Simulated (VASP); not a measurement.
Wanted: the native input for a VASP 6.6.1 run.

```yaml
Task: single point
Functional: PBE
Potentials_or_basis: VASP PAW PBE potentials, release 64 (Hf_pv, In_d, Si, O)
Cutoff: 520 eV
k_mesh: 6 × 6 × 3
Occupations: fermi-dirac, width 0.05 eV
Spin: no spin polarisation
Hubbard_terms: Hf d U = 4.0 eV
Dipole_correction: no
Further_INCAR_settings: ALGO = Normal; EDIFF = 1e-06; NBANDS = 63
```

The structure of HfIn4SiO6 lies in POSCAR:

```
HfIn4SiO6
1.0
    5.2774300000      0.0000000000      0.0000000000
   -2.6387200000      4.5703900000      0.0000000000
    0.0000000000      0.0000000000     10.5590500000
Hf In Si O
1 4 1 6
Direct
    0.6666700000      0.3333300000      0.0000000000
    0.0000000000      0.0000000000      0.3044600000
    0.0000000000      0.0000000000      0.6955400000
    0.3333300000      0.6666700000      0.7891900000
    0.3333300000      0.6666700000      0.2108100000
    0.0000000000      0.0000000000      0.0000000000
    0.9730000000      0.7049600000      0.8997200000
    0.2950400000      0.0270000000      0.1002800000
    0.2950400000      0.2680400000      0.8997200000
    0.7319600000      0.7049600000      0.1002800000
    0.7319600000      0.0270000000      0.8997200000
    0.9730000000      0.2680400000      0.1002800000
```

These files were run (other wordings do the same):

INCAR

```
SYSTEM = HfIn4SiO6
ALGO     = Normal         ! electronic algorithm
EDIFF    = 1E-6           ! SCF threshold, eV
ENCUT    = 520            ! plane-wave cutoff, eV
GGA      = PE             ! functional
ISIF     = 2              ! what is computed and relaxed
ISMEAR   = -1             ! smearing method
KPAR     = 4            
LASPH    = .True.         ! aspherical terms in the spheres
LCHARG   = .False.        ! write CHGCAR
LDAU     = .True.         ! DFT+U
LDAUJ    = 0 0 0 0      
LDAUL    = 2 -1 -1 -1     ! shell
LDAUPRINT= 1            
LDAUTYPE = 2            
LDAUU    = 4 0 0 0        ! U, eV
LMAXMIX  = 4              ! l up to which the mixer works
LREAL    = .False.        ! projectors in reciprocal space
LWAVE    = .False.        ! write WAVECAR
NBANDS   = 63             ! bands
NELM     = 150            ! most SCF steps
PREC     = Accurate       ! precision mode
SIGMA    = 0.05           ! smearing width, eV
```

KPOINTS

```
k-points
0
Gamma
  6 6 3
  0 0 0
```

Potentials or basis: VASP PAW PBE potentials, release 64 (Hf_pv, In_d, Si, O).

Command:

```bash
$ cat potpaw_PBE.64/Hf_pv/POTCAR potpaw_PBE.64/In_d/POTCAR potpaw_PBE.64/Si/POTCAR potpaw_PBE.64/O/POTCAR > POTCAR
$ mpirun -np 4 vasp_std > vasp.out
```

It gave:

```yaml
Pressure: 1.1 GPa
Largest_force: 0.338 eV/Å
Band_gap_on_the_k_mesh: 0.08 eV (least direct gap 1.67 eV)
```

Caveat: the smearing spreads over this small gap; semilocal functionals underestimate gaps, and a narrow one can read as zero; spin-orbit coupling is left out, which moves the levels of the heavy elements.

Wall time 4 min on 4 MPI ranks on Intel(R) Xeon(R) Platinum 8259CL CPU @ 2.50GHz (Skylake/Cascade Lake), on a shared host, peak memory 0.66 GiB a rank.
